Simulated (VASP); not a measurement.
Set up this calculation in VASP 6.6.1, as the native input.

- Task: single point
- Functional: PBE
- Potentials or basis: VASP PAW PBE potentials, release 64 (Ba_sv, Pr, Br)
- Cutoff: 520 eV
- k mesh: 3 × 3 × 4
- Occupations: gaussian, width 0.1 eV
- Spin: no spin polarisation
- Dipole correction: no
- Further INCAR settings: ALGO = Normal; EDIFF = 1e-07; NBANDS = 33

The structure of Ba3PrBr lies in POSCAR:

```
Ba3PrBr
1.0
    6.5491401800      0.0000000000      0.0000000000
   -3.2745700900      5.6717217700      0.0000000000
    0.0000000000      0.0000000000      4.5835773300
Ba Pr Br
3 1 1
Direct
    0.5000000000      0.0000000000      0.0000000000
    0.0000000000      0.5000000000      0.0000000000
    0.5000000000      0.5000000000      0.0000000000
    0.0000000000      0.0000000000      0.0000000000
    0.0000000000      0.0000000000      0.5000000000
```

The input as run:

INCAR

```
SYSTEM = Ba3PrBr
PREC = Accurate
ENCUT = 520
EDIFF = 1E-7
ISMEAR = 0
SIGMA = 0.1
LREAL = .False.
LASPH = .True.
NELM = 100
ALGO = Normal
ISIF = 2
LWAVE = .False.
LCHARG = .False.
GGA = PE
NBANDS = 33
```

KPOINTS

```
regular mesh
0
Gamma
  3 3 4
  0 0 0
```

Potentials or basis: VASP PAW PBE potentials, release 64 (Ba_sv, Pr, Br).

Command:

```bash
$ cat potpaw_PBE.64/Ba_sv/POTCAR potpaw_PBE.64/Pr/POTCAR potpaw_PBE.64/Br/POTCAR > POTCAR
$ mpirun -np 1 vasp_std > vasp.out
```

It gave:

| Property | Result |
| --- | --- |
| Pressure | 18.6 GPa |
| Band gap on the k mesh | zero (band 25 reaches 4.69 eV, above the bottom of band 26 at 3.63 eV) |

Caveat: the k points lie up to 0.37 Å⁻¹ apart; spin-orbit coupling is left out, which moves the levels of the heavy elements; the run has no spin polarisation; without U or exact exchange the f levels are misplaced, which can close gaps and shift moments and volumes.

It took 2.3 min on 1 thread of Intel(R) Xeon(R) Platinum 8488C (Sapphire Rapids) (shared host), peak memory 0.32 GiB.
